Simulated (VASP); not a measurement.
# PdSeO in VASP: a series of runs

PdSeO is run at these levels: r2SCAN, PBE; tasks: single point.

All numbers are computed with VASP 6.6.1; they aren't measurements. Logs are shortened: lines on timing, memory, paths and dates and some standing lists are left out, and cuts for length are marked.

## Step 1: The cell of the first run

The cell holds a slab with vacuum, 3 atoms: a = 3.379 Å, b = 3.379 Å, c = 29.353 Å, α = 90.00°, β = 90.00°, γ = 120.00°.

## Step 2: Single point, r2SCAN

The input, POSCAR:

```
PdSeO
1.0
    3.3791011233      0.0000000000      0.0000000000
   -1.6895505616      2.9263874148      0.0000000000
    0.0000000000      0.0000000000     29.3526821848
Pd O Se
1 1 1
Direct
    0.0000000000      0.0000000000      0.3116441394
    0.3333333333      0.6666666667      0.3434221210
    0.6666666667      0.3333333333      0.2647815351
```

The input, INCAR.step1:

```
ALGO = Normal
DIPOL = 0.5 0.5 0.307
EDIFF = 1E-4
ENCUT = 520
GGA = PE
IDIPOL = 3
ISMEAR = 0
LASPH = T
LCHARG = F
LDIPOL = T
LREAL = F
LWAVE = T
NBANDS = 18
NELM = 60
PREC = Accurate
SIGMA = 0.01
```

The input, INCAR.step2:

```
ALGO = Normal
DIPOL = 0.5 0.5 0.307
EDIFF = 1E-6
ENCUT = 520
IDIPOL = 3
ISIF = 2
ISMEAR = 0
ISTART = 1
LASPH = T
LCHARG = T
LDIPOL = T
LELF = T
LMIXTAU = T
LREAL = F
LVACPOTAV = T
LVHAR = T
LWAVE = F
METAGGA = R2SCAN
NBANDS = 18
NELM = 60
PREC = Accurate
SIGMA = 0.01
```

The input, KPOINTS:

```
k-points
0
Gamma
  12 12 1
```

Potentials or basis: VASP PAW PBE potentials, release 64 (Pd, O, Se).

Started as:

```
$ cat potpaw_PBE.64/Pd/POTCAR potpaw_PBE.64/O/POTCAR potpaw_PBE.64/Se/POTCAR > POTCAR
$ cp INCAR.step1 INCAR
$ mpirun -np 1 vasp_std > vasp.out
$ cp INCAR.step2 INCAR
$ mpirun -np 1 vasp_std > vasp.out
```

OUTCAR:

```text
EDIFF = 1E-6
   ENCUT = 520
   ISIF = 2
   ISMEAR = 0
   ISTART = 1
   LASPH = T
   LREAL = F
   METAGGA = R2SCAN
   NELM = 60
   PREC = Accurate

 ion  position               nearest neighbor table
   1  0.000  0.000  0.312-   2 2.16   2 2.16   2 2.16   3 2.39   3 2.39   3 2.39
   2  0.333  0.667  0.343-   1 2.16   1 2.16   1 2.16
   3  0.667  0.333  0.265-   1 2.39   1 2.39   1 2.39

  LATTYP: Found a hexagonal cell.
 ALAT       =     3.3791011233
 C/A-ratio  =     8.6865355945

  Lattice vectors:

 A1 = (   3.3791011233,   0.0000000000,   0.0000000000)
 A2 = (  -1.6895505616,   2.9263874148,   0.0000000000)
 A3 = (   0.0000000000,   0.0000000000,  29.3526821848)

Analysis of symmetry for initial positions (statically):
=====================================================================
 Subroutine PRICEL returns:
 Original cell was already a primitive cell.

 Routine SETGRP: Setting up the symmetry group for a
 hexagonal supercell.

 Subroutine GETGRP returns: Found  6 space group operations
 (whereof  6 operations were pure point group operations)
 out of a pool of 24 trial point group operations.

The static configuration has the point symmetry C_3v.

Analysis of symmetry for dynamics (positions and initial velocities):
=====================================================================
 Subroutine PRICEL returns:
 Original cell was already a primitive cell.

 Routine SETGRP: Setting up the symmetry group for a
 hexagonal supercell.

 Subroutine GETGRP returns: Found  6 space group operations
 (whereof  6 operations were pure point group operations)
 out of a pool of 24 trial point group operations.

The dynamic configuration has the point symmetry C_3v.

 Subroutine INISYM returns: Found  6 space group operations
 (whereof  6 operations are pure point group operations),
 and found     1 'primitive' translations

----------------------------------------------------------------------------------------

                                     Primitive cell

  volume of cell :     290.2557

  direct lattice vectors                    reciprocal lattice vectors
     3.379101123  0.000000000  0.000000000     0.295936690  0.170859127  0.000000000
    -1.689550562  2.926387415  0.000000000     0.000000000  0.341718255  0.000000000
     0.000000000  0.000000000 29.352682185     0.000000000  0.000000000  0.034068437

  length of vectors
     3.379101123  3.379101123 29.352682185     0.341718255  0.341718255  0.034068437

  position of ions in fractional coordinates (direct lattice)
     0.000000000  0.000000000  0.311644139
     0.333333333  0.666666667  0.343422121
     0.666666667  0.333333333  0.264781535

  ion indices of the primitive-cell ions
   primitive index   ion index
                 1           1
                 2           2
                 3           3

----------------------------------------------------------------------------------------

 KPOINTS: k-points

Automatic generation of k-mesh.
 Grid dimensions read from file:
 generate k-points for:   12   12    1

 Generating k-lattice:

  Cartesian coordinates                     Fractional coordinates (reciprocal lattice)
     0.024661391  0.014238261  0.000000000     0.083333333  0.000000000  0.000000000
     0.000000000  0.028476521  0.000000000     0.000000000  0.083333333  0.000000000
     0.000000000  0.000000000  0.034068437     0.000000000  0.000000000  1.000000000

  Length of vectors
     0.028476521  0.028476521  0.034068437

  Shift w.r.t. Gamma in fractional coordinates (k-lattice)
     0.000000000  0.000000000  0.000000000

 Subroutine IBZKPT returns following result:
 ===========================================

 Found     19 irreducible k-points:

 Following reciprocal coordinates:
            Coordinates               Weight
  0.000000  0.000000  0.000000      1.000000
  0.083333 -0.000000  0.000000      6.000000
  0.166667 -0.000000  0.000000      6.000000
  0.250000  0.000000  0.000000      6.000000
  0.333333 -0.000000  0.000000      6.000000
  0.416667 -0.000000  0.000000      6.000000
[... 11 lines left out ...]
  0.333333  0.250000  0.000000     12.000000
  0.333333  0.333333  0.000000      2.000000
   k-points           NKPTS =     19   k-points in BZ     NKDIM =     19   number of bands    NBANDS=     18
   number of dos      NEDOS =    301   number of ions     NIONS =      3
   total plane-waves  NPLWV = 175616
   dimension x,y,z NGX =    28 NGY =   28 NGZ =  224
   dimension x,y,z NGXF=    56 NGYF=   56 NGZF=  448
   ions per type =               1   1   1
   NGX,Y,Z   is equivalent  to a cutoff of  13.78, 13.78, 12.69 a.u.
   NGXF,Y,Z  is equivalent  to a cutoff of  27.55, 27.55, 25.37 a.u.
 SYSTEM =  unknown system
   PREC   = accura    normal or accurate (medium, high low for compatibility)
   ISTART =      1    job   : 0-new  1-cont  2-samecut
   ICHARG =      0    charge: 1-file 2-atom 10-const
   ISPIN  =      1    spin polarized calculation?
   LNONCOLLINEAR =      F non collinear calculations
   LSORBIT =      F    spin-orbit coupling
   LASPH  =      T    aspherical Exc in radial PAW
   ENCUT  =  520.0 eV  38.22 Ry    6.18 a.u.   6.28  6.28 54.58*2*pi/ulx,y,z
   NELM   =     60;   NELMIN=  2; NELMDL=  0     # of ELM steps
   EDIFF  = 0.1E-05   stopping-criterion for ELM
   LREAL  =      F    real-space projection
   EDIFFG = 0.1E-04   stopping-criterion for IOM
   NSW    =      0    number of steps for IOM
   IBRION =     -1    ionic relax: 0-MD 1-quasi-New 2-CG
   NFREE  =      0    steps in history (QN), initial steepest desc. (CG)
   ISIF   =      2    stress and relaxation
   ISYM   =      2    0-nonsym 1-usesym 2-fastsym
   POTIM  = 0.5000    time-step for ionic-motion
   TEBEG  =    0.0;   TEEND  =   0.0 temperature during run
   PSTRESS=    0.0 pullay stress
   NELECT =      22.0000    total number of electrons
   NUPDOWN=      -1.0000    fix difference up-down
   EMIN   =  10.00;   EMAX   =-10.00  energy-range for DOS
   EFERMI =   0.00;   METHOD = LEGACY
   ISMEAR =     0;   SIGMA  =   0.01  broadening in eV -4-tet -1-fermi 0-gaus
   EFERMI_NEDOS =   21; number of points for ismear=-14 and -15
   IALGO  =     38    algorithm
   IMIX   =      4    mixing-type and parameters
     AMIX     =   0.40;   BMIX     =  1.00
     AMIX_MAG =   1.60;   BMIX_MAG =  1.00
  volume/ion in A,a.u.               =      96.75       652.91
  Fermi-wavevector in a.u.,A,eV,Ry     =   0.692823  1.309245  6.530842  0.480003
  Thomas-Fermi vector in A             =   1.774863
   LORBIT       =      0    0 simple, 1 ext, 2 COOP (PROOUT), +10 PAW based schemes
   METAGGA = R2SCAN    functional components
   LHFCALC =     F    Hartree Fock is set to
   AEXX    =    0.0000 exact exchange contribution
   IVDW    =     0    specifies the selected vdW correction
   LEPSILON=     F    determine dielectric tensor
   LRPA    =     F    only Hartree local field effects (RPA)
 non-spin polarized calculation
 Gauss-broadening in eV      SIGMA  =   0.01
  energy-cutoff  :      520.00
  volume of cell :      290.26
 maximum number of plane-waves:      7844
 NGX is ok and might be reduce to    28
   NGX = 13   NGY = 13   NGZ =109

 number of electron      22.0000001 magnetization

 dipolmoment           0.000000      0.000000      0.155728 electrons x Angstroem

 Free energy of the ion-electron system (eV)
  ---------------------------------------------------
  ext. energy  EPLUGINS =         0.00000000
  ---------------------------------------------------
  free energy    TOTEN  =       -43.64192207 eV

  energy without entropy =      -43.64192207  energy(sigma->0) =      -43.64192207

 E-fermi :  -4.8131     XC(G=0):  -2.1342

 val. band max:       -4.8757737535   @ k =   0.1667   0.0833   0.0000
 cond. band min:      -4.3527221395   @ k =   0.3333   0.3333   0.0000
 fundamental gap:      0.5230516140
 Fermi energy:        -4.8130996889

 k-point     1 :       0.0000    0.0000    0.0000
  band No.  band energies     occupation
      1     -22.7768      2.00000
      2     -19.3196      2.00000
      3     -10.3427      2.00000
      4     -10.3427      2.00000
      5     -10.2200      2.00000
      6      -7.9538      2.00000
[... 10 lines left out ...]
     17       2.1122      0.00000
     18       2.9891      0.00000

 k-point     2 :       0.0833   -0.0000    0.0000
  band No.  band energies     occupation
      1     -22.7505      2.00000
      2     -19.2755      2.00000
      3     -10.4979      2.00000
      4     -10.2867      2.00000
      5      -9.9778      2.00000
      6      -8.0610      2.00000
[... 10 lines left out ...]
     17       2.2687      0.00000
     18       3.1144      0.00000

 k-point     3 :       0.1667   -0.0000    0.0000
  band No.  band energies     occupation
      1     -22.6814      2.00000
      2     -19.1427      2.00000
      3     -10.5794      2.00000
      4     -10.1370      2.00000
      5      -9.6585      2.00000
      6      -8.3986      2.00000
[... 10 lines left out ...]
     17       2.7052      0.00000
     18       3.4488      0.00000

 k-point     4 :       0.2500    0.0000    0.0000
  band No.  band energies     occupation
      1     -22.5945      2.00000
      2     -18.9272      2.00000
      3     -10.5364      2.00000
      4      -9.9547      2.00000
      5      -9.5682      2.00000
      6      -8.7240      2.00000
[... 270 lines left out ...]
      4      -9.5937      2.00000
      5      -9.4600      2.00000
      6      -9.1123      2.00000
[... 10 lines left out ...]
     17       4.9007      0.00000
     18       5.2062      0.00000

 k-point    18 :       0.3333    0.2500    0.0000
  band No.  band energies     occupation
      1     -22.4292      2.00000
      2     -18.2065      2.00000
      3     -10.8050      2.00000
      4      -9.7220      2.00000
      5      -9.2930      2.00000
      6      -8.9393      2.00000
[... 10 lines left out ...]
     17       5.3265      0.00000
     18       5.9487      0.00000

 k-point    19 :       0.3333    0.3333    0.0000
  band No.  band energies     occupation
      1     -22.4219      2.00000
      2     -18.1560      2.00000
      3     -10.7436      2.00000
      4      -9.7442      2.00000
      5      -9.3369      2.00000
      6      -8.8690      2.00000
[... 10 lines left out ...]
     17       6.2016      0.00000
     18       6.4088      0.00000

------------------------ aborting loop because EDIFF is reached ----------------------------------------

  FORCE on cell =-STRESS in cart. coord.  units (eV):
  Direction    XX          YY          ZZ          XY          YZ          ZX
  --------------------------------------------------------------------------------------
  -------------------------------------------------------------------------------------
  Total        0.1096214      0.1096214      0.0371258      0.0000000      0.0000000     -0.0000000
  in kB        0.6050971      0.6050971      0.2049300      0.0000000      0.0000000     -0.0000000
  external PRESSURE =       0.4717081 kB  Pullay stress =       0.0000000 kB

 VOLUME and BASIS-vectors are now :
 -----------------------------------------------------------------------------
  energy-cutoff  :      520.00
  volume of cell :      290.26
      direct lattice vectors                 reciprocal lattice vectors
     3.379101123  0.000000000  0.000000000     0.295936690  0.170859127  0.000000000
    -1.689550562  2.926387415  0.000000000     0.000000000  0.341718255  0.000000000
     0.000000000  0.000000000 29.352682185     0.000000000  0.000000000  0.034068437

 POSITION                                       TOTAL-FORCE (eV/Angst)
 -----------------------------------------------------------------------------------
      0.00000      0.00000      9.14759        -0.000000     -0.000000      0.013912
     -0.00000      1.95092     10.08036         0.000000      0.000000      0.019405
      1.68955      0.97546      7.77205         0.000000      0.000000     -0.033317
 -----------------------------------------------------------------------------------
    total drift:                                0.000001     -0.000000      0.003649

  FREE ENERGIE OF THE ION-ELECTRON SYSTEM (eV)
  ---------------------------------------------------
  free  energy   TOTEN  =       -43.6419220662 eV

  energy  without entropy=      -43.6419220662  energy(sigma->0) =      -43.64192207

 vacuum level on the upper side and lower side of the slab         3.259         0.409
```

Wall time 6.8 min (1 thread of Intel Xeon 6975P-C (Granite Rapids), shared host); peak memory 0.53 GiB.

Results:

```
Free energy            : -43.6419 eV
Largest force          : 0.033 eV/Å
Band gap on the k mesh : 0.52 eV (least direct gap 1.19 eV)
```

Forces in eV/Å, atoms in the order of the input:
```
Pd   0.000  0.000  0.014
O    0.000  0.000  0.019
Se   0.000  0.000 -0.033
```

Levels at points of the mesh, in eV from the valence-band top:
| k point | band 8 | band 9 | band 10 | band 11 | band 12 | band 13 | band 14 | band 15 |
| --- | --- | --- | --- | --- | --- | --- | --- | --- |
| (0.00, 0.00, 0.00) | -1.90 | -0.37 | -0.37 | -0.34 | 2.86 | 2.86 | 5.02 | 5.63 |
| (0.50, 0.00, 0.00) | -2.71 | -1.94 | -1.78 | -0.87 | 1.82 | 2.39 | 6.67 | 7.63 |

Caveat: semilocal functionals underestimate gaps, and a narrow one can read as zero; the PAW data sets were made with another functional, which shifts forces and pressure a little.

## Step 3: Single point, PBE (uniaxial y strain -4.0%)

The input, INCAR:

```
SYSTEM = PdSeO
  ALGO = Normal
  DIPOL = 0.5 0.5 0.307
  EDIFF = 1E-6
  ENCUT = 520
  GGA = PE
  IDIPOL = 3
  ISIF = 2
  ISMEAR = -1
  LASPH = .TRUE.
  LCHARG = .FALSE.
  LDIPOL = .TRUE.
  LREAL = .FALSE.
  LWAVE = .FALSE.
  NBANDS = 18
  NELM = 60
  PREC = Accurate
  SIGMA = 0.02
```

The input, KPOINTS:

```
k-points
0
G
  12 12 1
  0 0 0
```

The input, POSCAR:

```
PdSeO
1.0
    3.3791011233      0.0000000000      0.0000000000
   -1.6895505616      2.8093319182      0.0000000000
    0.0000000000      0.0000000000     29.3526821848
Pd O Se
1 1 1
Direct
    0.0012990377      0.0025980755      0.3118549183
    0.3374041807      0.6748083614      0.3449016665
    0.6612967815      0.3225935631      0.2630912108
```

Potentials or basis: VASP PAW PBE potentials, release 64 (Pd, O, Se).

Started as:

```
$ cat potpaw_PBE.64/Pd/POTCAR potpaw_PBE.64/O/POTCAR potpaw_PBE.64/Se/POTCAR > POTCAR
$ mpirun -np 1 vasp_std > vasp.out
```

Run time: 3.5 min. Hardware: 1 thread of Intel Xeon 6975P-C (Granite Rapids), shared host; peak memory 0.55 GiB.

Results (log left out):

| Item | Value |
| --- | --- |
| Free energy | -13.9804 eV |
| Largest force | 0.355 eV/Å |
| Band gap on the k mesh | 0.30 eV (least direct gap 0.98 eV) |

Forces in eV/Å, atoms in the order of the input:
```
Pd   0.000 -0.002  0.085
O    0.000  0.017  0.270
Se   0.000 -0.015 -0.355
```

Levels at points of the mesh, in eV from the valence-band top:
```
           k point  band 9  band 10  band 11  band 12  band 13  band 14
(0.00, 0.00, 0.00)   -0.45    -0.43    -0.21     2.69     2.78     4.27
(0.50, 0.00, 0.00)   -1.82    -1.56    -1.05     1.64     2.26     5.96
(0.00, 0.50, 0.00)   -1.82    -1.73    -0.91     1.81     2.10     5.98
```

Caveat: the cell differs from its parent crystal (uniaxial y strain -4.0%); semilocal functionals underestimate gaps, and a narrow one can read as zero.

## Step 4: Single point, PBE (uniaxial x strain +2.0%)

The input, INCAR:

```
ALGO     = Normal         # electronic algorithm
DIPOL    = 0.5 0.5 0.307
EDIFF    = 1E-7           # SCF threshold, eV
ENCUT    = 520            # plane-wave cutoff, eV
GGA      = PE             # functional
IDIPOL   = 3            
ISIF     = 2              # what is computed and relaxed
ISMEAR   = -1             # smearing method
LASPH    = True           # aspherical terms in the spheres
LCHARG   = True           # write CHGCAR
LDIPOL   = True         
LELF     = True           # ELF
LREAL    = False          # projectors in reciprocal space
LVACPOTAV= True         
LVHAR    = True         
LWAVE    = False          # write WAVECAR
NBANDS   = 18             # bands
NELM     = 100            # most SCF steps
PREC     = Accurate       # precision mode
SIGMA    = 0.02           # smearing width, eV
```

The input, KPOINTS:

```
k-points
0
Gamma
  12 12 1
```

The input, POSCAR:

```
PdSeO
1.0
    3.4466831458      0.0000000000      0.0000000000
   -1.7233415729      2.9263874148      0.0000000000
    0.0000000000      0.0000000000     29.3526821848
Pd O Se
1 1 1
Direct
    0.0008387207      0.0016774414      0.3115561734
    0.3347625498      0.6695250997      0.3426986104
    0.6643987295      0.3287974590      0.2655930117
```

Started as:

```
$ cat potpaw_PBE.64/Pd/POTCAR potpaw_PBE.64/O/POTCAR potpaw_PBE.64/Se/POTCAR > POTCAR
$ mpirun -np 1 vasp_std > vasp.out
```

Run time: 4.8 min. Hardware: 1 thread of Intel Xeon 6975P-C (Granite Rapids), shared host; peak memory 0.61 GiB.

Results (log left out):

```
Free energy            : -14.0367 eV
Largest force          : 0.281 eV/Å
Band gap on the k mesh : 0.41 eV (least direct gap 0.98 eV)
```

Forces on the atoms (eV/Å):
```
Pd   0.000 -0.001  0.049
O    0.000  0.009  0.232
Se   0.000 -0.007 -0.281
```

Levels at points of the mesh, in eV from the valence-band top:
```csv
k point,band 9,band 10,band 11,band 12,band 13,band 14
"(0.00, 0.00, 0.00)",-0.48,-0.40,-0.34,2.62,2.65,4.35
"(0.50, 0.00, 0.00)",-1.88,-1.75,-0.85,1.56,2.22,6.11
"(0.00, 0.50, 0.00)",-1.87,-1.82,-0.80,1.63,2.15,6.09
```

Caveat: the cell differs from its parent crystal (uniaxial x strain +2.0%); semilocal functionals underestimate gaps, and a narrow one can read as zero.

## Step 5: Summary

| level | cell | smearing | gap on the mesh (eV) | largest force (eV/Å) |
| --- | --- | --- | --- | --- |
| r2SCAN | a = 3.379, b = 3.379, c = 29.353 Å, angles 90.0, 90.0, 120.0°, 3 atoms, atomic positions A | gaussian 0.01 eV | 0.52 | 0.03 |
| PBE | a = 3.379, b = 3.278, c = 29.353 Å, angles 90.0, 90.0, 121.0°, 3 atoms, atomic positions B | fermi-dirac 0.02 eV | 0.30 | 0.35 |
| PBE | a = 3.447, b = 3.396, c = 29.353 Å, angles 90.0, 90.0, 120.5°, 3 atoms, atomic positions C | fermi-dirac 0.02 eV | 0.41 | 0.28 |

Alike in all rows: task single point; potentials or basis VASP PAW PBE potentials, release 64 (Pd, O, Se); no spin polarisation; k mesh 12 × 12 × 1; cutoff (eV) 520.

Caveats: semilocal functionals underestimate gaps, and a narrow one can read as zero; the PAW data sets were made with another functional, which shifts forces and pressure a little (at least some runs).

Total energies depend on the potentials used, so only differences within one code and one set of settings carry meaning.
